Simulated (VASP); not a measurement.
# Al (Fm-3m) in VASP: single point with LDA

Aim: the single point of Al with LDA.

Program: VASP 6.6.1. These are calculated values, not measurements. Logs are shortened: lines on timing, memory, paths and dates and some standing lists are left out, and cuts for length are marked.

### Step 1. The cell of the first run

It takes space group Fm-3m (No. 225, cubic). The conventional cell has a = 3.983 Å, b = 3.983 Å, c = 3.983 Å, α = 90.00°, β = 90.00°, γ = 90.00°. Within 3.7 Å of Al (site symmetry m-3m) lie 12 Al at 2.82 Å.

### Step 2. Single point, LDA, non-collinear spin, zero start, spin-orbit coupling

Input file INCAR:

```
SYSTEM = Al
PREC = Accurate
ENCUT = 500
EDIFF = 1E-6
ISMEAR = -1
SIGMA = 0.1
LREAL = .FALSE.
LASPH = .TRUE.
NELM = 200
ALGO = Normal
ISIF = 2
LWAVE = .FALSE.
LCHARG = .TRUE.
MAGMOM = 0 0 0
LORBIT = 11
LSORBIT = .TRUE.
GGA_COMPAT = .FALSE.
LORBMOM = .TRUE.
LVHAR = .TRUE.
NBANDS = 14
```

Input file KPOINTS:

```
Automatic mesh
0
G
  14 14 14
  0 0 0
```

Input file POSCAR:

```
Al
1.0
    0.0000000000      1.9916090289      1.9916090289
    1.9916090289      0.0000000000      1.9916090289
    1.9916090289      1.9916090289      0.0000000000
Al
1
Direct
    0.0000000000      0.0000000000      0.0000000000
```

Potentials or basis: VASP PAW LDA potentials, release 64 (Al).

Command:

```sh
cat potpaw_LDA.64/Al/POTCAR > POTCAR
mpirun -np 1 vasp_ncl > vasp.out
```

OUTCAR:

```text
SYSTEM = Al
   PREC = Accurate
   ENCUT = 500
   EDIFF = 1E-6
   ISMEAR = -1
   LREAL = .FALSE.
   LASPH = .TRUE.
   NELM = 200
   ISIF = 2
   LORBIT = 11
   LSORBIT = .TRUE.

 ion  position               nearest neighbor table
   1  0.000  0.000  0.000-

  LATTYP: Found a face centered cubic cell.
 ALAT       =     3.9832180578

  Lattice vectors:

 A1 = (   0.0000000000,   1.9916090289,   1.9916090289)
 A2 = (   1.9916090289,   0.0000000000,   1.9916090289)
 A3 = (   1.9916090289,   1.9916090289,   0.0000000000)

Analysis of symmetry for initial positions (statically):
=====================================================================
 Subroutine PRICEL returns:
 Original cell was already a primitive cell.

 Routine SETGRP: Setting up the symmetry group for a
 face centered cubic supercell.

 Subroutine GETGRP returns: Found 48 space group operations
 (whereof 48 operations were pure point group operations)
 out of a pool of 48 trial point group operations.

The static configuration has the point symmetry O_h .

Analysis of symmetry for dynamics (positions and initial velocities):
=====================================================================
 Subroutine PRICEL returns:
 Original cell was already a primitive cell.

 Routine SETGRP: Setting up the symmetry group for a
 face centered cubic supercell.

 Subroutine GETGRP returns: Found 48 space group operations
 (whereof 48 operations were pure point group operations)
 out of a pool of 48 trial point group operations.

The dynamic configuration has the point symmetry O_h .

Analysis of structural, dynamic, and magnetic symmetry:
=====================================================================
 Subroutine PRICEL returns:
 Original cell was already a primitive cell.

 Routine SETGRP: Setting up the symmetry group for a
 face centered cubic supercell.

 Subroutine GETGRP returns: Found 48 space group operations
 (whereof 48 operations were pure point group operations)
 out of a pool of 48 trial point group operations.

The overall configuration has the point symmetry O_h .

 Subroutine INISYM returns: Found 48 space group operations
 (whereof 48 operations are pure point group operations),
 and found     1 'primitive' translations

----------------------------------------------------------------------------------------

                                     Primitive cell

  volume of cell :      15.7995

  direct lattice vectors                    reciprocal lattice vectors
     0.000000000  1.991609029  1.991609029    -0.251053290  0.251053290  0.251053290
     1.991609029  0.000000000  1.991609029     0.251053290 -0.251053290  0.251053290
     1.991609029  1.991609029  0.000000000     0.251053290  0.251053290 -0.251053290

  length of vectors
     2.816560500  2.816560500  2.816560500     0.434837054  0.434837054  0.434837054

  position of ions in fractional coordinates (direct lattice)
     0.000000000  0.000000000  0.000000000

  ion indices of the primitive-cell ions
   primitive index   ion index
                 1           1

----------------------------------------------------------------------------------------

 KPOINTS: Automatic mesh

Automatic generation of k-mesh.
 Grid dimensions read from file:
 generate k-points for:   14   14   14

 Generating k-lattice:

  Cartesian coordinates                     Fractional coordinates (reciprocal lattice)
    -0.017932378  0.017932378  0.017932378     0.071428571  0.000000000  0.000000000
     0.017932378 -0.017932378  0.017932378     0.000000000  0.071428571  0.000000000
     0.017932378  0.017932378 -0.017932378     0.000000000  0.000000000  0.071428571

  Length of vectors
     0.031059790  0.031059790  0.031059790

  Shift w.r.t. Gamma in fractional coordinates (k-lattice)
     0.000000000  0.000000000  0.000000000

 Subroutine IBZKPT returns following result:
 ===========================================

 Found    104 irreducible k-points:

 Following reciprocal coordinates:
            Coordinates               Weight
  0.000000  0.000000  0.000000      1.000000
  0.071429  0.000000  0.000000      8.000000
  0.142857  0.000000  0.000000      8.000000
  0.214286  0.000000  0.000000      8.000000
  0.285714  0.000000  0.000000      8.000000
  0.357143  0.000000  0.000000      8.000000
[... 16 lines left out ...]
  0.214286  0.142857  0.000000     24.000000
  0.285714  0.142857  0.000000     24.000000
 [... further k-points ...]
   k-points           NKPTS =    104   k-points in BZ     NKDIM =    104   number of bands    NBANDS=     14
   number of dos      NEDOS =    301   number of ions     NIONS =      1
   total plane-waves  NPLWV =  13824
   dimension x,y,z NGX =    24 NGY =   24 NGZ =   24
   dimension x,y,z NGXF=    48 NGYF=   48 NGZF=   48
   ions per type =               1
   NGX,Y,Z   is equivalent  to a cutoff of  14.17, 14.17, 14.17 a.u.
   NGXF,Y,Z  is equivalent  to a cutoff of  28.33, 28.33, 28.33 a.u.
 SYSTEM =  Al
   PREC   = accura    normal or accurate (medium, high low for compatibility)
   ISTART =      0    job   : 0-new  1-cont  2-samecut
   ICHARG =      2    charge: 1-file 2-atom 10-const
   ISPIN  =      1    spin polarized calculation?
   LNONCOLLINEAR =      T non collinear calculations
   LSORBIT =      T    spin-orbit coupling
   LASPH  =      T    aspherical Exc in radial PAW
   ENCUT  =  500.0 eV  36.75 Ry    6.06 a.u.   5.14  5.14  5.14*2*pi/ulx,y,z
   NELM   =    200;   NELMIN=  2; NELMDL= -5     # of ELM steps
   EDIFF  = 0.1E-05   stopping-criterion for ELM
   LREAL  =      F    real-space projection
   EDIFFG = 0.1E-04   stopping-criterion for IOM
   NSW    =      0    number of steps for IOM
   IBRION =     -1    ionic relax: 0-MD 1-quasi-New 2-CG
   NFREE  =      0    steps in history (QN), initial steepest desc. (CG)
   ISIF   =      2    stress and relaxation
   ISYM   =      2    0-nonsym 1-usesym 2-fastsym
   POTIM  = 0.5000    time-step for ionic-motion
   TEBEG  =    0.0;   TEEND  =   0.0 temperature during run
   PSTRESS=    0.0 pullay stress
   NELECT =       3.0000    total number of electrons
   NUPDOWN=      -1.0000    fix difference up-down
   EMIN   =  10.00;   EMAX   =-10.00  energy-range for DOS
   EFERMI =   0.00;   METHOD = LEGACY
   ISMEAR =    -1;   SIGMA  =   0.10  broadening in eV -4-tet -1-fermi 0-gaus
   EFERMI_NEDOS =   21; number of points for ismear=-14 and -15
   IALGO  =     38    algorithm
   IMIX   =      4    mixing-type and parameters
     AMIX     =   0.40;   BMIX     =  1.00
     AMIX_MAG =   1.60;   BMIX_MAG =  1.00
  volume/ion in A,a.u.               =      15.80       106.62
  Fermi-wavevector in a.u.,A,eV,Ry     =   0.940953  1.778143 12.046491  0.885392
  Thomas-Fermi vector in A             =   2.068416
   LORBIT       =     11    0 simple, 1 ext, 2 COOP (PROOUT), +10 PAW based schemes
   GGA     = CA    functional components
   LHFCALC =     F    Hartree Fock is set to
   AEXX    =    0.0000 exact exchange contribution
   IVDW    =     0    specifies the selected vdW correction
   LEPSILON=     F    determine dielectric tensor
   LRPA    =     F    only Hartree local field effects (RPA)
  energy-cutoff  :      500.00
  volume of cell :       15.80
 maximum number of plane-waves:       822
 NGX is ok and might be reduce to    24

 number of electron       3.0000000 magnetization       0.0000000      0.0000000      0.0000000

 number of electron       3.0000000 magnetization      -0.0000000     -0.0000000     -0.0000000

 Free energy of the ion-electron system (eV)
  ---------------------------------------------------
  ext. energy  EPLUGINS =         0.00000000
  ---------------------------------------------------
  free energy    TOTEN  =        -4.19215160 eV

  energy without entropy =       -4.17699613  energy(sigma->0) =       -4.18457387

 E-fermi :   8.2297     XC(G=0): -10.5056

 val. band max:        8.1885040977   @ k =  -0.3571   0.4286   0.2143
 cond. band min:       8.2556641449   @ k =   0.5000   0.2857   0.0000
 fundamental gap:      0.0671600472
 Fermi energy:         8.2297441417

 k-point     1 :       0.0000    0.0000    0.0000
  band No.  band energies     occupation
      1      -3.1537      1.00000
      2      -3.1537      1.00000
      3      21.0562      0.00000
      4      21.0562      0.00000
      5      21.0562      0.00000
      6      21.0562      0.00000
      7      21.0562      0.00000
      8      21.0562      0.00000
      9      22.6672      0.00000
     10      22.6672      0.00000
     11      22.7365      0.00000
     12      22.7365      0.00000
     13      22.7365      0.00000
     14      22.7365      0.00000

 k-point     2 :       0.0714    0.0000    0.0000
  band No.  band energies     occupation
      1      -3.0113      1.00000
      2      -3.0113      1.00000
      3      18.9257      0.00000
      4      18.9257      0.00000
      5      20.6166      0.00000
      6      20.6166      0.00000
      7      20.6266      0.00000
      8      20.6266      0.00000
      9      23.3309      0.00000
     10      23.3309      0.00000
     11      23.3776      0.00000
     12      23.3776      0.00000
     13      23.3844      0.00000
     14      23.3844      0.00000
[... 343 lines left out ...]
      1      -1.8777      1.00000
      2      -1.8777      1.00000
      3      15.3492      0.00000
      4      15.3492      0.00000
      5      17.2911      0.00000
      6      17.2911      0.00000
      7      18.5340      0.00000
      8      18.5340      0.00000
      9      20.4144      0.00000
     10      20.4144      0.00000
     11      21.4930      0.00000
     12      21.4930      0.00000
     13      27.3893      0.00000
     14      27.4035      0.00000

 k-point    24 :       0.2857    0.1429    0.0000
  band No.  band energies     occupation
      1      -1.0806      1.00000
      2      -1.0806      1.00000
      3      12.6165      0.00000
      4      12.6165      0.00000
      5      16.8603      0.00000
      6      16.8603      0.00000
      7      18.3994      0.00000
      8      18.3994      0.00000
      9      18.8835      0.00000
     10      18.8835      0.00000
     11      22.8487      0.00000
     12      22.8487      0.00000
     13      26.7596      0.00000
     14      26.7597      0.00000

 [... further k-points ...]

------------------------ aborting loop because EDIFF is reached ----------------------------------------

  FORCE on cell =-STRESS in cart. coord.  units (eV):
  Direction    XX          YY          ZZ          XY          YZ          ZX
  --------------------------------------------------------------------------------------
  -------------------------------------------------------------------------------------
  Total       -0.0029308     -0.0029308     -0.0029308     -0.0000000      0.0000000      0.0000000
  in kB       -0.2972069     -0.2972069     -0.2972069     -0.0000000      0.0000000      0.0000000
  external PRESSURE =      -0.2972069 kB  Pullay stress =       0.0000000 kB

 VOLUME and BASIS-vectors are now :
 -----------------------------------------------------------------------------
  energy-cutoff  :      500.00
  volume of cell :       15.80
      direct lattice vectors                 reciprocal lattice vectors
     0.000000000  1.991609029  1.991609029    -0.251053290  0.251053290  0.251053290
     1.991609029  0.000000000  1.991609029     0.251053290 -0.251053290  0.251053290
     1.991609029  1.991609029  0.000000000     0.251053290  0.251053290 -0.251053290

 POSITION                                       TOTAL-FORCE (eV/Angst)
 -----------------------------------------------------------------------------------
      0.00000      0.00000      0.00000        -0.000000     -0.000000     -0.000000
 -----------------------------------------------------------------------------------
    total drift:                               -0.000000      0.000000     -0.000000

  FREE ENERGIE OF THE ION-ELECTRON SYSTEM (eV)
  ---------------------------------------------------
  free  energy   TOTEN  =        -4.1921516048 eV

  energy  without entropy=       -4.1769961306  energy(sigma->0) =       -4.18457387

 orbital moment (x)

 # of ion     p       tot
 --------------------------------
  1         0.000   0.000
 --------------------------------
            0.000   0.000

 orbital moment (y)

 # of ion     p       tot
 --------------------------------
  1         0.000   0.000
 --------------------------------
            0.000   0.000

 orbital moment (z)

 # of ion     p       tot
 --------------------------------
  1         0.000   0.000
 --------------------------------
            0.000   0.000

 Spin-Orbit-Coupling matrix elements

 Ion:    1  E_soc:     -0.0001211
 l=   1
     0.0000000    -0.0000202    -0.0000202
    -0.0000202     0.0000000    -0.0000202
    -0.0000202    -0.0000202     0.0000000
 l=   2
     0.0000000     0.0000000     0.0000000     0.0000000     0.0000000
     0.0000000     0.0000000     0.0000000     0.0000000     0.0000000
     0.0000000     0.0000000     0.0000000     0.0000000     0.0000000
     0.0000000     0.0000000     0.0000000     0.0000000     0.0000000
     0.0000000     0.0000000     0.0000000     0.0000000     0.0000000
 l=   3
     0.0000000     0.0000000     0.0000000     0.0000000     0.0000000     0.0000000     0.0000000
     0.0000000     0.0000000     0.0000000     0.0000000     0.0000000     0.0000000     0.0000000
     0.0000000     0.0000000     0.0000000     0.0000000     0.0000000     0.0000000     0.0000000
     0.0000000     0.0000000     0.0000000     0.0000000     0.0000000     0.0000000     0.0000000
     0.0000000     0.0000000     0.0000000     0.0000000     0.0000000     0.0000000     0.0000000
     0.0000000     0.0000000     0.0000000     0.0000000     0.0000000     0.0000000     0.0000000
     0.0000000     0.0000000     0.0000000     0.0000000     0.0000000     0.0000000     0.0000000

 total charge

# of ion       s       p       d       tot
------------------------------------------
    1        0.438   0.363   0.000   0.800

 magnetization (x)

# of ion       s       p       d       tot
------------------------------------------
    1       -0.000   0.000   0.000   0.000

 magnetization (y)

# of ion       s       p       d       tot
------------------------------------------
    1        0.000   0.000   0.000   0.000

 magnetization (z)

# of ion       s       p       d       tot
------------------------------------------
    1        0.000  -0.000   0.000  -0.000
```

Run time: 39 s. Hardware: 1 thread of Intel Xeon 8481C, shared host; peak memory 0.17 GiB.

What came out:

* Free energy: -4.1922 eV
* Pressure: 0.0 GPa
* Net moment: 0.00 μB per cell
* Valence electrons inside the program's atomic spheres: Al 0.80

Moments on the atoms (μB; x, y, z):
```
Al  0.00 0.00 0.00
```
